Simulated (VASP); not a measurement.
# Ge (C2/c) in VASP: single point with LDA

Aim: the single point of Ge with LDA.

Everything below comes from runs of VASP 6.6.1. Logs are shortened: lines on timing, memory, paths and dates and some standing lists are left out, and cuts for length are marked.

## 1. The cell of the first run

Symmetry: C2/c, No. 15, monoclinic system. Conventional cell: a = 5.425 Å, b = 5.425 Å, c = 4.050 Å, α = 90.00°, β = 132.05°, γ = 90.00°. Ge (site symmetry 2) has 4 Ge at 2.37 to 2.51 Å within 3.1 Å.

## 2. Single point, LDA (atoms displaced along a vibrational mode, the cell strained)

Contents of INCAR:

```
SYSTEM = Ge
  PREC = Accurate
  ENCUT = 520
  EDIFF = 1E-6
  ISMEAR = 0
  SIGMA = 0.15
  LREAL = .FALSE.
  LASPH = .TRUE.
  NELM = 60
  ALGO = Normal
  ISIF = 2
  LWAVE = .FALSE.
  LCHARG = .TRUE.
  LELF = .TRUE.
  LVHAR = .TRUE.
  NBANDS = 21
```

Contents of KPOINTS:

```
Automatic mesh
0
G
  14 14 14
  0 0 0
```

Contents of POSCAR:

```
Ge
1.0
    0.0000000000      2.7123375155      3.0074623229
    2.7123375155      0.0000000000      3.0074623229
    2.7123375155      2.7123375155      0.0000000000
Ge
2
Direct
    0.5116696391      0.4883303609      0.4883303609
    0.7383303609      0.7616696391      0.7616696391
```

Potentials or basis: VASP PAW LDA potentials, release 64 (Ge_d).

Started as:

```sh
$ cat potpaw_LDA.64/Ge_d/POTCAR > POTCAR
$ mpirun -np 1 vasp_std > vasp.out
```

OUTCAR:

```text
SYSTEM = Ge
   PREC = Accurate
   ENCUT = 520
   EDIFF = 1E-6
   ISMEAR = 0
   LREAL = .FALSE.
   LASPH = .TRUE.
   NELM = 60
   ISIF = 2

 ion  position               nearest neighbor table
   1  0.512  0.488  0.488-   2 2.37   2 2.37   2 2.51   2 2.51
   2  0.738  0.762  0.762-   1 2.37   1 2.37   1 2.51   1 2.51

  LATTYP: Found a body centered tetragonal cell.
 ALAT       =     3.8358245002
 C/A-ratio  =     1.5680917220

  Lattice vectors:

 A1 = (  -2.7123375155,   0.0000000000,   3.0074623229)
 A2 = (   2.7123375155,   0.0000000000,   3.0074623229)
 A3 = (   0.0000000000,   2.7123375155,  -3.0074623229)

Analysis of symmetry for initial positions (statically):
=====================================================================
 Subroutine PRICEL returns:
 Original cell was already a primitive cell.

 Routine SETGRP: Setting up the symmetry group for a
 body centered tetragonal supercell.

 Subroutine GETGRP returns: Found  4 space group operations
 (whereof  2 operations were pure point group operations)
 out of a pool of 16 trial point group operations.

The static configuration has the point symmetry C_2 .
 The point group associated with its full space group is C_2h.

Analysis of symmetry for dynamics (positions and initial velocities):
=====================================================================
 Subroutine PRICEL returns:
 Original cell was already a primitive cell.

 Routine SETGRP: Setting up the symmetry group for a
 body centered tetragonal supercell.

 Subroutine GETGRP returns: Found  4 space group operations
 (whereof  2 operations were pure point group operations)
 out of a pool of 16 trial point group operations.

The dynamic configuration has the point symmetry C_2 .
 The point group associated with its full space group is C_2h.

 Subroutine INISYM returns: Found  4 space group operations
 (whereof  2 operations are pure point group operations),
 and found     1 'primitive' translations

----------------------------------------------------------------------------------------

                                     Primitive cell

  volume of cell :      44.2504

  direct lattice vectors                    reciprocal lattice vectors
     0.000000000  2.712337515  3.007462323    -0.184342840  0.184342840  0.166253122
     2.712337515  0.000000000  3.007462323     0.184342840 -0.184342840  0.166253122
     2.712337515  2.712337515  0.000000000     0.184342840  0.184342840 -0.166253122

  length of vectors
     4.049889433  4.049889433  3.835824500     0.309200042  0.309200042  0.309200042

  position of ions in fractional coordinates (direct lattice)
     0.511669639  0.488330361  0.488330361
     0.738330361  0.761669639  0.761669639

  ion indices of the primitive-cell ions
   primitive index   ion index
                 1           1
                 2           2

----------------------------------------------------------------------------------------

 KPOINTS: Automatic mesh

Automatic generation of k-mesh.
 Grid dimensions read from file:
 generate k-points for:   14   14   14

 Generating k-lattice:

  Cartesian coordinates                     Fractional coordinates (reciprocal lattice)
    -0.013167346  0.013167346  0.011875223     0.071428571 -0.000000000  0.000000000
     0.013167346 -0.013167346  0.011875223    -0.000000000  0.071428571  0.000000000
     0.013167346  0.013167346 -0.011875223     0.000000000  0.000000000  0.071428571

  Length of vectors
     0.022085717  0.022085717  0.022085717

  Shift w.r.t. Gamma in fractional coordinates (k-lattice)
     0.000000000  0.000000000  0.000000000

 Subroutine IBZKPT returns following result:
 ===========================================

 Found    744 irreducible k-points:

 Following reciprocal coordinates:
            Coordinates               Weight
  0.000000  0.000000  0.000000      1.000000
  0.071429  0.000000  0.000000      4.000000
  0.000000  0.000000 -0.071429      4.000000
  0.142857  0.000000  0.000000      4.000000
  0.000000  0.000000 -0.142857      4.000000
  0.214286 -0.000000  0.000000      4.000000
[... 16 lines left out ...]
  0.357143  0.071429  0.000000      4.000000
  0.071429  0.071429 -0.285714      4.000000
 [... further k-points ...]
   k-points           NKPTS =    744   k-points in BZ     NKDIM =    744   number of bands    NBANDS=     21
   number of dos      NEDOS =    301   number of ions     NIONS =      2
   total plane-waves  NPLWV =  27000
   dimension x,y,z NGX =    30 NGY =   30 NGZ =   30
   dimension x,y,z NGXF=    60 NGYF=   60 NGZF=   60
   ions per type =               2
   NGX,Y,Z   is equivalent  to a cutoff of  12.31, 12.31, 13.00 a.u.
   NGXF,Y,Z  is equivalent  to a cutoff of  24.63, 24.63, 26.00 a.u.
 SYSTEM =  Ge
   PREC   = accura    normal or accurate (medium, high low for compatibility)
   ISTART =      0    job   : 0-new  1-cont  2-samecut
   ICHARG =      2    charge: 1-file 2-atom 10-const
   ISPIN  =      1    spin polarized calculation?
   LNONCOLLINEAR =      F non collinear calculations
   LSORBIT =      F    spin-orbit coupling
   LASPH  =      T    aspherical Exc in radial PAW
   ENCUT  =  520.0 eV  38.22 Ry    6.18 a.u.   7.53  7.53  7.13*2*pi/ulx,y,z
   NELM   =     60;   NELMIN=  2; NELMDL= -5     # of ELM steps
   EDIFF  = 0.1E-05   stopping-criterion for ELM
   LREAL  =      F    real-space projection
   EDIFFG = 0.1E-04   stopping-criterion for IOM
   NSW    =      0    number of steps for IOM
   IBRION =     -1    ionic relax: 0-MD 1-quasi-New 2-CG
   NFREE  =      0    steps in history (QN), initial steepest desc. (CG)
   ISIF   =      2    stress and relaxation
   ISYM   =      2    0-nonsym 1-usesym 2-fastsym
   POTIM  = 0.5000    time-step for ionic-motion
   TEBEG  =    0.0;   TEEND  =   0.0 temperature during run
   PSTRESS=    0.0 pullay stress
   NELECT =      28.0000    total number of electrons
   NUPDOWN=      -1.0000    fix difference up-down
   EMIN   =  10.00;   EMAX   =-10.00  energy-range for DOS
   EFERMI =   0.00;   METHOD = LEGACY
   ISMEAR =     0;   SIGMA  =   0.15  broadening in eV -4-tet -1-fermi 0-gaus
   EFERMI_NEDOS =   21; number of points for ismear=-14 and -15
   IALGO  =     38    algorithm
   IMIX   =      4    mixing-type and parameters
     AMIX     =   0.40;   BMIX     =  1.00
     AMIX_MAG =   1.60;   BMIX_MAG =  1.00
  volume/ion in A,a.u.               =      22.13       149.31
  Fermi-wavevector in a.u.,A,eV,Ry     =   1.405470  2.655953 26.876218  1.975346
  Thomas-Fermi vector in A             =   2.527928
   LORBIT       =      0    0 simple, 1 ext, 2 COOP (PROOUT), +10 PAW based schemes
   GGA     = CA    functional components
   LHFCALC =     F    Hartree Fock is set to
   AEXX    =    0.0000 exact exchange contribution
   IVDW    =     0    specifies the selected vdW correction
   LEPSILON=     F    determine dielectric tensor
   LRPA    =     F    only Hartree local field effects (RPA)
 non-spin polarized calculation
 Gauss-broadening in eV      SIGMA  =   0.15
  energy-cutoff  :      520.00
  volume of cell :       44.25
 maximum number of plane-waves:      1207
   NGX = 15   NGY = 15   NGZ = 15

 number of electron      27.9999992 magnetization

 Free energy of the ion-electron system (eV)
  ---------------------------------------------------
  ext. energy  EPLUGINS =         0.00000000
  ---------------------------------------------------
  free energy    TOTEN  =       -10.22517397 eV

  energy without entropy =      -10.22334756  energy(sigma->0) =      -10.22426077

 E-fermi :   5.0515     XC(G=0): -10.4095

 val. band max:        5.0361479817   @ k =   0.0714   0.0714   0.2143
 cond. band min:       5.0518383758   @ k =  -0.0000  -0.0000   0.5000
 fundamental gap:      0.0156903940
 Fermi energy:         5.0515053994

 k-point     1 :       0.0000    0.0000    0.0000
  band No.  band energies     occupation
      1     -20.0612      2.00000
      2     -20.0597      2.00000
      3     -20.0116      2.00000
      4     -20.0076      2.00000
      5     -19.9952      2.00000
      6     -19.8163      2.00000
[... 13 lines left out ...]
     20      13.3036      0.00000
     21      14.1902      0.00000

 k-point     2 :       0.0714    0.0000    0.0000
  band No.  band energies     occupation
      1     -20.0624      2.00000
      2     -20.0603      2.00000
      3     -20.0139      2.00000
      4     -20.0021      2.00000
      5     -19.9926      2.00000
      6     -19.8175      2.00000
[... 13 lines left out ...]
     20      12.9730      0.00000
     21      14.6959      0.00000

 k-point     3 :       0.0000    0.0000   -0.0714
  band No.  band energies     occupation
      1     -20.0656      2.00000
      2     -20.0617      2.00000
      3     -20.0215      2.00000
      4     -19.9955      2.00000
      5     -19.9897      2.00000
      6     -19.8183      2.00000
[... 13 lines left out ...]
     20      12.9110      0.00000
     21      14.8152      0.00000

 k-point     4 :       0.1429    0.0000    0.0000
  band No.  band energies     occupation
      1     -20.0669      2.00000
      2     -20.0598      2.00000
      3     -20.0143      2.00000
      4     -19.9927      2.00000
      5     -19.9862      2.00000
      6     -19.8210      2.00000
[... 13 lines left out ...]
     20      12.8980      0.00000
     21      14.2769      0.00000

 k-point     5 :       0.0000    0.0000   -0.1429
  band No.  band energies     occupation
      1     -20.0770      2.00000
      2     -20.0646      2.00000
      3     -20.0300      2.00000
      4     -19.9809      2.00000
      5     -19.9778      2.00000
      6     -19.8232      2.00000
[... 13 lines left out ...]
     20      12.6805      0.00000
     21      14.1659      0.00000
[... 382 lines left out ...]
     20      13.8013      0.00000
     21      14.5916      0.00000

 k-point    22 :       0.0714    0.0714   -0.2143
  band No.  band energies     occupation
      1     -20.0973      2.00000
      2     -20.0812      2.00000
      3     -20.0435      2.00000
      4     -19.9614      2.00000
      5     -19.9434      2.00000
      6     -19.8526      2.00000
[... 13 lines left out ...]
     20      13.6548      0.00000
     21      14.2618      0.00000

 k-point    23 :       0.3571    0.0714    0.0000
  band No.  band energies     occupation
      1     -20.0816      2.00000
      2     -20.0654      2.00000
      3     -20.0094      2.00000
      4     -19.9666      2.00000
      5     -19.9487      2.00000
      6     -19.8596      2.00000
[... 13 lines left out ...]
     20      14.0010      0.00000
     21      14.9260      0.00000

 k-point    24 :       0.0714    0.0714   -0.2857
  band No.  band energies     occupation
      1     -20.1051      2.00000
      2     -20.0851      2.00000
      3     -20.0428      2.00000
      4     -19.9549      2.00000
      5     -19.9374      2.00000
      6     -19.8531      2.00000
[... 13 lines left out ...]
     20      13.7365      0.00000
     21      14.5143      0.00000

 [... further k-points ...]

------------------------ aborting loop because EDIFF is reached ----------------------------------------

  FORCE on cell =-STRESS in cart. coord.  units (eV):
  Direction    XX          YY          ZZ          XY          YZ          ZX
  --------------------------------------------------------------------------------------
  -------------------------------------------------------------------------------------
  Total        0.8666560      1.1210369     -1.2166097      0.0000000     -1.1732430      0.0000000
  in kB       31.3790406     40.5894189    -44.0498278      0.0000000    -42.4796475      0.0000000
  external PRESSURE =       9.3062106 kB  Pullay stress =       0.0000000 kB

 VOLUME and BASIS-vectors are now :
 -----------------------------------------------------------------------------
  energy-cutoff  :      520.00
  volume of cell :       44.25
      direct lattice vectors                 reciprocal lattice vectors
     0.000000000  2.712337515  3.007462323    -0.184342840  0.184342840  0.166253122
     2.712337515  0.000000000  3.007462323     0.184342840 -0.184342840  0.166253122
     2.712337515  2.712337515  0.000000000     0.184342840  0.184342840 -0.166253122

 POSITION                                       TOTAL-FORCE (eV/Angst)
 -----------------------------------------------------------------------------------
      2.64903      2.71234      3.00746         1.332689      0.000000      0.000000
      4.13181      4.06851      4.51119        -1.332689     -0.000000      0.000000
 -----------------------------------------------------------------------------------
    total drift:                                0.000000      0.000000      0.000000

  FREE ENERGIE OF THE ION-ELECTRON SYSTEM (eV)
  ---------------------------------------------------
  free  energy   TOTEN  =       -10.2251739732 eV

  energy  without entropy=      -10.2233475620  energy(sigma->0) =      -10.22426077
```

It took 6.4 min on 1 thread of Intel Xeon Platinum 8559C (Emerald Rapids), shared host; peak memory 0.58 GiB.

What came out:

```
Free energy            : -10.2252 eV
Pressure               : 0.9 GPa
Largest force          : 1.333 eV/Å
Band gap on the k mesh : zero (bands 14 and 15 overlap by 0.64 eV)
```

Forces in eV/Å, atoms in the order of the input:
```
Ge   1.333  0.000  0.000
Ge  -1.333  0.000  0.000
```

Levels at points of the mesh, in eV from the Fermi level:
| k point | band 12 | band 13 | band 14 | band 15 | band 16 | band 17 |
| --- | --- | --- | --- | --- | --- | --- |
| (0.00, 0.00, 0.00) | -0.99 | -0.16 | 0.25 | 0.49 | 2.06 | 2.29 |
| (0.50, 0.00, 0.00) | -7.48 | -2.29 | -0.82 | -0.37 | 3.26 | 4.04 |
| (0.00, 0.00, 0.50) | -8.20 | -1.91 | -1.04 | 0.00 | 3.30 | 4.46 |
| (0.50, 0.50, 0.00) | -9.47 | -2.70 | -2.70 | 1.11 | 1.11 | 9.40 |
| (0.50, 0.00, 0.50) | -8.95 | -3.43 | -3.43 | 0.25 | 0.25 | 8.93 |
| (0.00, 0.50, 0.50) | -8.48 | -3.66 | -3.30 | -0.11 | 0.65 | 8.63 |

Caveat: the cell differs from its parent crystal (atoms displaced along a vibrational mode, the cell strained); the stress differs along the axes, from -4 to 4 GPa; semilocal functionals underestimate gaps, and a narrow one can read as zero; forces of over 1 eV/Å act on the atoms, so gaps and moduli don't describe the material at rest.
